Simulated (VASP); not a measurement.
# CdS (P6_3mc) in VASP: further runs

CdS is run at these levels: PBE; tasks: vibrations by perturbation theory, elastic constants.

All numbers are computed with VASP 6.6.1; they aren't measurements. Logs are shortened: lines on timing, memory, paths and dates and some standing lists are left out, and cuts for length are marked.

## Step 1: The cell of the first run

It takes space group P6_3mc (No. 186, hexagonal). Conventional cell: a = 4.150 Å, b = 4.150 Å, c = 6.737 Å, α = 90.00°, β = 90.00°, γ = 120.00°. Cd (site symmetry 3m) has 4 S at 2.53 to 2.54 Å within 3.3 Å. S (site symmetry 3m) has 4 Cd at 2.53 to 2.54 Å within 3.3 Å.

## Step 2: Vibrations by perturbation theory, PBE

Contents of INCAR:

```
PREC = Accurate ; ENCUT = 520
EDIFF = 1E-8 ; ISMEAR = -1
SIGMA = 0.05 ; LREAL = False
LASPH = True ; NELM = 80
ALGO = Normal ; ISIF = 2
LWAVE = False ; LCHARG = True
GGA = PE ; NBANDS = 26
IBRION = 8 ; NSW = 1
```

Contents of KPOINTS:

```
Automatic mesh
0
Gamma
  7 7 4
```

Contents of POSCAR:

```
CdS
1.0
    4.1500000000      0.0000000000      0.0000000000
   -2.0750000000      3.5940054257      0.0000000000
    0.0000000000      0.0000000000      6.7370000000
Cd S
2 2
Direct
    0.6666666667      0.3333333333      0.5000000000
    0.3333333333      0.6666666667      0.0000000000
    0.6666666667      0.3333333333      0.8750000000
    0.3333333333      0.6666666667      0.3750000000
```

Potentials or basis: VASP PAW PBE potentials, release 64 (Cd, S).

The run is started by

```bash
> cat potpaw_PBE.64/Cd/POTCAR potpaw_PBE.64/S/POTCAR > POTCAR
> mpirun -np 1 vasp_std > vasp.out
```

OUTCAR:

```text
PREC = Accurate
   ENCUT = 520
   EDIFF = 1E-8
   ISMEAR = -1
   LREAL = False
   LASPH = True
   NELM = 80
   ISIF = 2
   GGA = PE
   IBRION = 8
   NSW = 1

 ion  position               nearest neighbor table
   1  0.667  0.333  0.500-   3 2.53   4 2.54   4 2.54   4 2.54
   2  0.333  0.667  0.000-   4 2.53   3 2.54   3 2.54   3 2.54
   3  0.667  0.333  0.875-   1 2.53   2 2.54   2 2.54   2 2.54
   4  0.333  0.667  0.375-   2 2.53   1 2.54   1 2.54   1 2.54

  LATTYP: Found a hexagonal cell.
 ALAT       =     4.1500000000
 C/A-ratio  =     1.6233734940

  Lattice vectors:

 A1 = (   4.1500000000,   0.0000000000,   0.0000000000)
 A2 = (  -2.0750000000,   3.5940054257,   0.0000000000)
 A3 = (   0.0000000000,   0.0000000000,   6.7370000000)

Analysis of symmetry for initial positions (statically):
=====================================================================
 Subroutine PRICEL returns:
 Original cell was already a primitive cell.

 Routine SETGRP: Setting up the symmetry group for a
 hexagonal supercell.

 Subroutine GETGRP returns: Found 12 space group operations
 (whereof  6 operations were pure point group operations)
 out of a pool of 24 trial point group operations.

The static configuration has the point symmetry C_3v.
 The point group associated with its full space group is C_6v.

Analysis of symmetry for dynamics (positions and initial velocities):
=====================================================================
 Subroutine PRICEL returns:
 Original cell was already a primitive cell.

 Routine SETGRP: Setting up the symmetry group for a
 hexagonal supercell.

 Subroutine GETGRP returns: Found 12 space group operations
 (whereof  6 operations were pure point group operations)
 out of a pool of 24 trial point group operations.

The dynamic configuration has the point symmetry C_3v.
 The point group associated with its full space group is C_6v.

 Subroutine INISYM returns: Found 12 space group operations
 (whereof  6 operations are pure point group operations),
 and found     1 'primitive' translations

----------------------------------------------------------------------------------------

                                     Primitive cell

  volume of cell :     100.4832

  direct lattice vectors                    reciprocal lattice vectors
     4.150000000  0.000000000  0.000000000     0.240963855  0.139120547  0.000000000
    -2.075000000  3.594005426  0.000000000     0.000000000  0.278241094  0.000000000
     0.000000000  0.000000000  6.737000000     0.000000000  0.000000000  0.148434021

  length of vectors
     4.150000000  4.150000000  6.737000000     0.278241094  0.278241094  0.148434021

  position of ions in fractional coordinates (direct lattice)
     0.666666667  0.333333333  0.500000000
     0.333333333  0.666666667  0.000000000
     0.666666667  0.333333333  0.875000000
     0.333333333  0.666666667  0.375000000

  ion indices of the primitive-cell ions
   primitive index   ion index
                 1           1
                 2           2
                 3           3
                 4           4
[... 117 lines left out ...]
  free energy    TOTEN  =       -12.26714740 eV

  energy without entropy =      -12.26714724  energy(sigma->0) =      -12.26714732

 E-fermi :   1.8356     XC(G=0):  -9.0851

 val. band max:        1.2055186424   @ k =   0.0000   0.0000   0.0000
 cond. band min:       2.4044030643   @ k =   0.0000   0.0000   0.0000
 fundamental gap:      1.1988844220
 Fermi energy:         1.8355556583

 k-point     1 :       0.0000    0.0000    0.0000
  band No.  band energies     occupation
      1     -11.0911      2.00000
      2     -10.6664      2.00000
      3      -6.4675      2.00000
      4      -6.4455      2.00000
      5      -6.4455      2.00000
      6      -6.3601      2.00000
[... 685 lines left out ...]
     25       9.9063      0.00000
     26       9.9063      0.00000

------------------------ aborting loop because EDIFF is reached ----------------------------------------

  FORCE on cell =-STRESS in cart. coord.  units (eV):
  Direction    XX          YY          ZZ          XY          YZ          ZX
  --------------------------------------------------------------------------------------
  -------------------------------------------------------------------------------------
  Total        1.3785141      1.3785141      1.7906234      0.0000000      0.0000000      0.0000000
  in kB       21.9800368     21.9800368     28.5510090      0.0000000      0.0000000      0.0000000
  external PRESSURE =      24.1703609 kB  Pullay stress =       0.0000000 kB

 VOLUME and BASIS-vectors are now :
 -----------------------------------------------------------------------------
  energy-cutoff  :      520.00
  volume of cell :      100.48
      direct lattice vectors                 reciprocal lattice vectors
     4.150000000  0.000000000  0.000000000     0.240963855  0.139120547  0.000000000
    -2.075000000  3.594005426  0.000000000     0.000000000  0.278241094  0.000000000
     0.000000000  0.000000000  6.737000000     0.000000000  0.000000000  0.148434021

 POSITION                                       TOTAL-FORCE (eV/Angst)
 -----------------------------------------------------------------------------------
      2.07500      1.19800      3.36850         0.000000     -0.000000     -0.069323
     -0.00000      2.39600      0.00000         0.000000      0.000000     -0.069323
      2.07500      1.19800      5.89487        -0.000000      0.000000      0.069323
     -0.00000      2.39600      2.52637         0.000000     -0.000000      0.069323
 -----------------------------------------------------------------------------------
    total drift:                               -0.000000     -0.000000     -0.000667

  FREE ENERGIE OF THE ION-ELECTRON SYSTEM (eV)
  ---------------------------------------------------
  free  energy   TOTEN  =       -12.2671473999 eV

  energy  without entropy=      -12.2671472426  energy(sigma->0) =      -12.26714732

[... ionic steps 2 to 9 ...]

--------------------------------------- Ionic step       10  -------------------------------------------

------------------------ aborting loop because EDIFF is reached ----------------------------------------

[... ionic steps 11 to 11 ...]

--------------------------------------- Ionic step       12  -------------------------------------------

 Free energy of the ion-electron system (eV)
  ---------------------------------------------------
  ---------------------------------------------------
  free energy    TOTEN  =        -0.12200441 eV

  energy without entropy =       -0.12200441

------------------------ aborting loop because EDIFF is reached ----------------------------------------

 INTERNAL STRAIN TENSOR  FOR ION    3  DIRECTION 3   (eV/Angst):
 -----------------------------------------------------------------------------
     3.93479  0.00000  0.00000
    -0.00000  3.93479  0.00000
     0.00000  0.00000 -8.41295

 INTERNAL STRAIN TENSOR FOR ION    4 for displacements in x,y,z  (eV/Angst):
          X           Y           Z          XY          YZ          ZX
  --------------------------------------------------------------------------------
  x     0.00000    -0.00000     0.00000    -6.69220     0.00000     4.20886
  y    -6.69220     6.69220    -0.00000     0.00000     3.72459     0.00000
  z     3.93479     3.93479    -8.41295     0.00000     0.00000     0.00000

 SECOND DERIVATIVES (NOT SYMMETRIZED)
 ------------------------------------
               1X          1Y          1Z          2X          2Y          2Z          3X          3Y          3Z          4X          4Y          4Z
  1X    -4.916036    0.000000   -0.000000   -0.101390   -0.000000   -0.000000    0.008331    0.000000    0.000000    5.009094    0.000000    0.000000
  1Y     0.000000   -4.916036    0.000000    0.000000   -0.101390    0.000000    0.000000    0.008331    0.000000    0.000000    5.009094    0.000000
  1Z     0.000000    0.000000   -6.863660    0.000000    0.000000    1.732189    0.000000    0.000000    4.086292    0.000000    0.000000    1.045179
  2X    -0.101390   -0.000000    0.000000   -4.916036    0.000000    0.000000    5.009094    0.000000   -0.000000    0.008331   -0.000000    0.000000
  2Y    -0.000000   -0.101390   -0.000000   -0.000000   -4.916036   -0.000000    0.000000    5.009094    0.000000   -0.000000    0.008331    0.000000
  2Z    -0.000000    0.000000    1.732189    0.000000    0.000000   -6.863660    0.000000    0.000000    1.045179    0.000000    0.000000    4.086292
  3X     0.010778   -0.000000    0.000000    5.012686    0.000000    0.000000   -5.532745    0.000000   -0.000000    0.509281    0.000000   -0.000000
  3Y     0.000000    0.010778    0.000000    0.000000    5.012686    0.000000    0.000000   -5.532745    0.000000    0.000000    0.509281    0.000000
  3Z     0.000000    0.000000    4.096823    0.000000    0.000000    1.068022    0.000000    0.000000   -7.840862    0.000000    0.000000    2.676017
  4X     5.012686    0.000000    0.000000    0.010778   -0.000000    0.000000    0.509281    0.000000    0.000000   -5.532745    0.000000    0.000000
  4Y     0.000000    5.012686    0.000000    0.000000    0.010778   -0.000000    0.000000    0.509281   -0.000000    0.000000   -5.532745    0.000000
  4Z     0.000000    0.000000    1.068022    0.000000   -0.000000    4.096823    0.000000    0.000000    2.676017    0.000000   -0.000000   -7.840862

 Eigenvectors and eigenvalues of the dynamical matrix
 ----------------------------------------------------

   1 f  =    9.085570 THz    57.086322 2PiTHz  303.062004 cm-1    37.574883 meV
             X         Y         Z           dx          dy          dz
      2.075000  1.198002  3.368500    -0.000000   -0.000000    0.134311
     -0.000000  2.396004  0.000000     0.000000    0.000000   -0.134311
      2.075000  1.198002  5.894875    -0.000000   -0.000000   -0.694234
     -0.000000  2.396004  2.526375     0.000000    0.000000    0.694234
[... 71 lines left out ...]
  12 f/i=    0.009557 THz     0.060047 2PiTHz    0.318777 cm-1     0.039523 meV
             X         Y         Z           dx          dy          dz
      2.075000  1.198002  3.368500    -0.000000    0.000000    0.624168
     -0.000000  2.396004  0.000000    -0.000000    0.000000    0.624168
      2.075000  1.198002  5.894875    -0.000000    0.000000    0.332287
     -0.000000  2.396004  2.526375    -0.000000    0.000000    0.332287

--------------------------------------------------------------------------------------------------------

 ELASTIC MODULI CONTR FROM IONIC RELAXATION (kBar)
 Direction    XX          YY          ZZ          XY          YZ          ZX
 --------------------------------------------------------------------------------
 XX        -332.5955    140.9440    204.9163     -0.0000      0.0000      0.0000
 YY         140.9440   -332.5955    204.9163      0.0000      0.0000     -0.0000
 ZZ         204.9163    204.9163   -438.1980     -0.0000     -0.0000      0.0000
 XY          -0.0000      0.0000     -0.0000   -236.7698     -0.0000     -0.0000
 YZ          -0.0000      0.0000     -0.0000     -0.0000    -97.4669      0.0000
 ZX           0.0000     -0.0000      0.0000      0.0000      0.0000   -105.5950
 --------------------------------------------------------------------------------
```

Wall time 5.9 min (1 thread of Intel Xeon 6975P-C (Granite Rapids), shared host); peak memory 0.63 GiB.

Results:

```yaml
Highest_phonon_frequency_at_Γ_LO-TO_splitting_left_out: 303 cm⁻¹
```

Phonon frequencies in cm⁻¹ (negative: imaginary):
| q point | frequencies |
| --- | --- |
| (0.000, 0.000, 0.000) | 0 0 0 37 37 135 234 234 237 248 248 303 |

Caveat: the cell stands under pressure or tension, which shifts response properties.

(Part 1 of 2 ends here.)
